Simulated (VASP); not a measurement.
# Ag2I (Fd-3m) in VASP: single point with PBE

Aim: the single point of Ag2I with PBE.

Everything below comes from runs of VASP 6.6.1. Logs are shortened: lines on timing, memory, paths and dates and some standing lists are left out, and cuts for length are marked.

## (1) The cell of the first run

It takes space group Fd-3m (No. 227, cubic). Conventional cell: a = 8.313 Å, b = 8.313 Å, c = 8.313 Å, α = 90.00°, β = 90.00°, γ = 90.00°. Within 3.9 Å of Ag (site symmetry -3m) lie 6 Ag at 2.94 Å and 6 I at 3.45 Å. Within 4.5 Å of I (site symmetry -43m) lie 12 Ag at 3.45 Å and 4 I at 3.60 Å.

## (2) Single point, PBE

Contents of INCAR:

```
PREC = Accurate ; ENCUT = 500
EDIFF = 1E-6 ; ISMEAR = 0
SIGMA = 0.1 ; LREAL = F
LASPH = T ; NELM = 120
ALGO = Normal ; ISIF = 2
LWAVE = F ; LCHARG = T
GGA = PE ; LELF = T
LVHAR = T ; NBANDS = 38
GGA_COMPAT = F
```

Contents of KPOINTS:

```
Automatic mesh
0
Gamma
  6 6 6
```

Contents of POSCAR:

```
Ag2I
1.0
    0.0000000000      4.1564988328      4.1564988328
    4.1564988328      0.0000000000      4.1564988328
    4.1564988328      4.1564988328      0.0000000000
Ag I
4 2
Direct
    0.1250000000      0.1250000000      0.1250000000
    0.6250000000      0.1250000000      0.1250000000
    0.1250000000      0.1250000000      0.6250000000
    0.1250000000      0.6250000000      0.1250000000
    0.5000000000      0.5000000000      0.5000000000
    0.7500000000      0.7500000000      0.7500000000
```

Potentials or basis: VASP PAW PBE potentials, release 64 (Ag, I).

Command:

```sh
cat potpaw_PBE.64/Ag/POTCAR potpaw_PBE.64/I/POTCAR > POTCAR
mpirun -np 1 vasp_std > vasp.out
```

OUTCAR:

```text
PREC = Accurate
   ENCUT = 500
   EDIFF = 1E-6
   ISMEAR = 0
   LREAL = F
   LASPH = T
   NELM = 120
   ISIF = 2
   GGA = PE

 ion  position               nearest neighbor table
   1  0.125  0.125  0.125-   2 2.94   3 2.94   4 2.94   3 2.94   4 2.94   2 2.94   6 3.45   5 3.45
                             6 3.45   5 3.45   6 3.45   5 3.45
   2  0.625  0.125  0.125-   1 2.94   3 2.94   4 2.94   1 2.94   3 2.94   4 2.94   6 3.45   5 3.45
                             5 3.45   6 3.45   5 3.45   6 3.45
   3  0.125  0.125  0.625-   1 2.94   1 2.94   2 2.94   4 2.94   4 2.94   2 2.94   6 3.45   5 3.45
                             6 3.45   5 3.45   6 3.45   5 3.45
   4  0.125  0.625  0.125-   1 2.94   3 2.94   1 2.94   2 2.94   3 2.94   2 2.94   6 3.45   5 3.45
                             6 3.45   5 3.45   6 3.45   5 3.45
   5  0.500  0.500  0.500-   1 3.45   1 3.45   2 3.45   3 3.45   4 3.45   3 3.45   1 3.45   2 3.45
                             4 3.45   4 3.45   3 3.45   2 3.45
   6  0.750  0.750  0.750-   2 3.45   3 3.45   4 3.45   1 3.45   1 3.45   4 3.45   1 3.45   2 3.45
                             3 3.45   2 3.45   3 3.45   4 3.45

  LATTYP: Found a face centered cubic cell.
 ALAT       =     8.3129976656

  Lattice vectors:

 A1 = (   0.0000000000,   4.1564988328,   4.1564988328)
 A2 = (   4.1564988328,   0.0000000000,   4.1564988328)
 A3 = (   4.1564988328,   4.1564988328,   0.0000000000)

Analysis of symmetry for initial positions (statically):
=====================================================================
 Subroutine PRICEL returns:
 Original cell was already a primitive cell.

 Routine SETGRP: Setting up the symmetry group for a
 face centered cubic supercell.

 Subroutine GETGRP returns: Found 48 space group operations
 (whereof 24 operations were pure point group operations)
 out of a pool of 48 trial point group operations.

The static configuration has the point symmetry T_d .
 The point group associated with its full space group is O_h .

Analysis of symmetry for dynamics (positions and initial velocities):
=====================================================================
 Subroutine PRICEL returns:
 Original cell was already a primitive cell.

 Routine SETGRP: Setting up the symmetry group for a
 face centered cubic supercell.

 Subroutine GETGRP returns: Found 48 space group operations
 (whereof 24 operations were pure point group operations)
 out of a pool of 48 trial point group operations.

The dynamic configuration has the point symmetry T_d .
[... 102 lines left out ...]
   NSW    =      0    number of steps for IOM
   IBRION =     -1    ionic relax: 0-MD 1-quasi-New 2-CG
   NFREE  =      0    steps in history (QN), initial steepest desc. (CG)
   ISIF   =      2    stress and relaxation
   ISYM   =      2    0-nonsym 1-usesym 2-fastsym
   POTIM  = 0.5000    time-step for ionic-motion
   TEBEG  =    0.0;   TEEND  =   0.0 temperature during run
   PSTRESS=    0.0 pullay stress
   NELECT =      58.0000    total number of electrons
   NUPDOWN=      -1.0000    fix difference up-down
   EMIN   =  10.00;   EMAX   =-10.00  energy-range for DOS
   EFERMI =   0.00;   METHOD = LEGACY
   ISMEAR =     0;   SIGMA  =   0.10  broadening in eV -4-tet -1-fermi 0-gaus
   EFERMI_NEDOS =   21; number of points for ismear=-14 and -15
   IALGO  =     38    algorithm
   IMIX   =      4    mixing-type and parameters
     AMIX     =   0.40;   BMIX     =  1.00
     AMIX_MAG =   1.60;   BMIX_MAG =  1.00
  volume/ion in A,a.u.               =      23.94       161.53
  Fermi-wavevector in a.u.,A,eV,Ry     =   1.210077  2.286715 19.922840  1.464287
  Thomas-Fermi vector in A             =   2.345635
   LORBIT       =      0    0 simple, 1 ext, 2 COOP (PROOUT), +10 PAW based schemes
   GGA     = PE    functional components
   LHFCALC =     F    Hartree Fock is set to
   AEXX    =    0.0000 exact exchange contribution
   IVDW    =     0    specifies the selected vdW correction
   LEPSILON=     F    determine dielectric tensor
   LRPA    =     F    only Hartree local field effects (RPA)
 non-spin polarized calculation
 Gauss-broadening in eV      SIGMA  =   0.10
  energy-cutoff  :      500.00
  volume of cell :      143.62
 maximum number of plane-waves:      3695
 NGX is ok and might be reduce to    48

 number of electron      58.0000001 magnetization

 Free energy of the ion-electron system (eV)
  ---------------------------------------------------
  ext. energy  EPLUGINS =         0.00000000
  ---------------------------------------------------
  free energy    TOTEN  =       -12.46804244 eV

  energy without entropy =      -12.44467668  energy(sigma->0) =      -12.45635956

 E-fermi :   6.3345     XC(G=0): -10.5088

 val. band max:        6.3264340468   @ k =  -0.3333   0.5000   0.1667
 cond. band min:       6.4169437954   @ k =  -0.3333   0.3333   0.1667
 fundamental gap:      0.0905097486
 Fermi energy:         6.3344858955

 k-point     1 :       0.0000    0.0000    0.0000
  band No.  band energies     occupation
      1      -7.1763      2.00000
      2      -5.7320      2.00000
      3       0.4591      2.00000
      4       1.0982      2.00000
      5       1.0982      2.00000
      6       1.0982      2.00000
[... 645 lines left out ...]
     37      13.2459      0.00000
     38      13.2459      0.00000

------------------------ aborting loop because EDIFF is reached ----------------------------------------

  FORCE on cell =-STRESS in cart. coord.  units (eV):
  Direction    XX          YY          ZZ          XY          YZ          ZX
  --------------------------------------------------------------------------------------
  -------------------------------------------------------------------------------------
  Total        0.0338510      0.0338510      0.0338510      0.0000000     -0.0000000      0.0000000
  in kB        0.3776325      0.3776325      0.3776325      0.0000000     -0.0000000      0.0000000
  external PRESSURE =       0.3776325 kB  Pullay stress =       0.0000000 kB

 VOLUME and BASIS-vectors are now :
 -----------------------------------------------------------------------------
  energy-cutoff  :      500.00
  volume of cell :      143.62
      direct lattice vectors                 reciprocal lattice vectors
     0.000000000  4.156498833  4.156498833    -0.120293550  0.120293550  0.120293550
     4.156498833  0.000000000  4.156498833     0.120293550 -0.120293550  0.120293550
     4.156498833  4.156498833  0.000000000     0.120293550  0.120293550 -0.120293550

 POSITION                                       TOTAL-FORCE (eV/Angst)
 -----------------------------------------------------------------------------------
      1.03912      1.03912      1.03912         0.000000      0.000000     -0.000000
      1.03912      3.11737      3.11737         0.000000      0.000000     -0.000000
      3.11737      3.11737      1.03912         0.000000      0.000000     -0.000000
      3.11737      1.03912      3.11737         0.000000      0.000000     -0.000000
      4.15650      4.15650      4.15650         0.000000      0.000000      0.000000
      6.23475      6.23475      6.23475        -0.000000     -0.000000     -0.000000
 -----------------------------------------------------------------------------------
    total drift:                                0.000000      0.000000      0.000000

  FREE ENERGIE OF THE ION-ELECTRON SYSTEM (eV)
  ---------------------------------------------------
  free  energy   TOTEN  =       -12.4680424429 eV

  energy  without entropy=      -12.4446766820  energy(sigma->0) =      -12.45635956
```

OSZICAR:

```text
N       E                     dE             d eps       ncg     rms          rms(c)
DAV:   1     0.345998966066E+03    0.34600E+03   -0.26913E+04  1216   0.136E+03
DAV:   2     0.246163409368E+01   -0.34354E+03   -0.33087E+03  1338   0.293E+02
DAV:   3    -0.127779433645E+02   -0.15240E+02   -0.15035E+02  1350   0.582E+01
DAV:   4    -0.129848422533E+02   -0.20690E+00   -0.20680E+00  1288   0.672E+00
DAV:   5    -0.129890337359E+02   -0.41915E-02   -0.41914E-02  1336   0.930E-01    0.106E+01
DAV:   6    -0.124736747021E+02    0.51536E+00   -0.21852E+00  1318   0.118E+01    0.756E+00
DAV:   7    -0.124718274518E+02    0.18473E-02   -0.14661E-01  1282   0.174E+00    0.343E+00
DAV:   8    -0.124682869039E+02    0.35405E-02   -0.11867E-02  1336   0.501E-01    0.651E-01
DAV:   9    -0.124680027929E+02    0.28411E-03   -0.16231E-03  1324   0.292E-01    0.152E-01
DAV:  10    -0.124680291693E+02   -0.26376E-04   -0.30064E-04  1342   0.761E-02    0.508E-02
DAV:  11    -0.124680412407E+02   -0.12071E-04   -0.13175E-05  1306   0.212E-02    0.790E-03
DAV:  12    -0.124680426238E+02   -0.13830E-05   -0.46299E-06  1042   0.165E-02    0.665E-03
DAV:  13    -0.124680424429E+02    0.18088E-06   -0.53037E-07   716   0.459E-03
   1 F= -.12468042E+02 E0= -.12456360E+02  d E =-.233658E-01
```

Wall time 87 s (1 thread of Intel Xeon 8481C, shared host); peak memory 0.34 GiB.

What came out:

| Item | Value |
| --- | --- |
| Free energy | -12.4680 eV |
| Pressure | 0.0 GPa |
| Band gap on the k mesh | zero (bands 29 and 30 overlap by 0.12 eV) |

Levels at points of the mesh, in eV from the Fermi level:
```csv
k point,band 25,band 26,band 27,band 28,band 29,band 30,band 31,band 32,band 33,band 34
"(0.00, 0.00, 0.00)",-2.48,-2.48,-2.01,-2.01,-2.01,1.05,2.70,2.70,3.74,3.74
"(0.50, 0.00, 0.00)",-2.48,-1.87,-1.26,-1.26,-1.14,0.40,2.61,2.61,3.33,4.14
"(0.50, 0.50, 0.00)",-2.52,-2.52,-0.65,-0.65,-0.13,-0.13,3.33,3.33,4.07,4.07
```

Caveat: spin-orbit coupling is left out, which moves the levels of the heavy elements.

The gap in the log of VASP goes by the Fermi energy; the results here count the filled bands.